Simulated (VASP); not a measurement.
Runs of VASP 6.6.1 on Pb. The structure is that of space group P6_3/mmc (No. 194), or close to it. The cells are those of the table. This isn't the form of Pb at room conditions, which is fcc.

```tsv
cell	gap on the mesh (eV)	pressure (GPa)
a = 3.504, b = 3.504, c = 5.515 Å, angles 90.0, 90.0, 120.0°, 2 atoms	none	4.2
a = 3.435, b = 3.435, c = 5.738 Å, angles 90.0, 90.0, 120.0°, 2 atoms	none	4.0
a = 3.457, b = 3.457, c = 5.664 Å, angles 90.0, 90.0, 120.0°, 2 atoms	none	(a)
a = 3.553, b = 3.553, c = 5.364 Å, angles 90.0, 90.0, 120.0°, 2 atoms	none	4.5
a = 3.413, b = 3.413, c = 5.811 Å, angles 90.0, 90.0, 120.0°, 2 atoms	none	4.0
a = 3.528, b = 3.528, c = 5.440 Å, angles 90.0, 90.0, 120.0°, 2 atoms	none	4.3
a = 3.480, b = 3.480, c = 5.590 Å, angles 90.0, 90.0, 120.0°, 2 atoms	none	4.2
```

Alike in all rows: task single point; level PBE; potentials or basis VASP PAW PBE potentials, release 64 (Pb_d); no spin polarisation; k mesh 8 × 8 × 4; cutoff (eV) 500; smearing fermi-dirac 0.1 eV.

Q: Fill in the values left out.

A: (a) 4.1.

Caveats: the cell stands under pressure; spin-orbit coupling is left out, which moves the levels of the heavy elements.

A k mesh can miss the band edges, and the runs leave out spin-orbit coupling on Pb.

A gap of «none» marks levels without a gap at the run's occupations.

Time and hardware: 6 timed runs behind this (PBE single point; inputs of 2 atoms) needed 14 to 19 s of wall time each (median 17 s), on one MPI rank of Intel Xeon 6975P-C (Granite Rapids). Launch command: `mpirun -np 1 vasp_std > vasp.out`. The hosts were shared, so the times are rough.
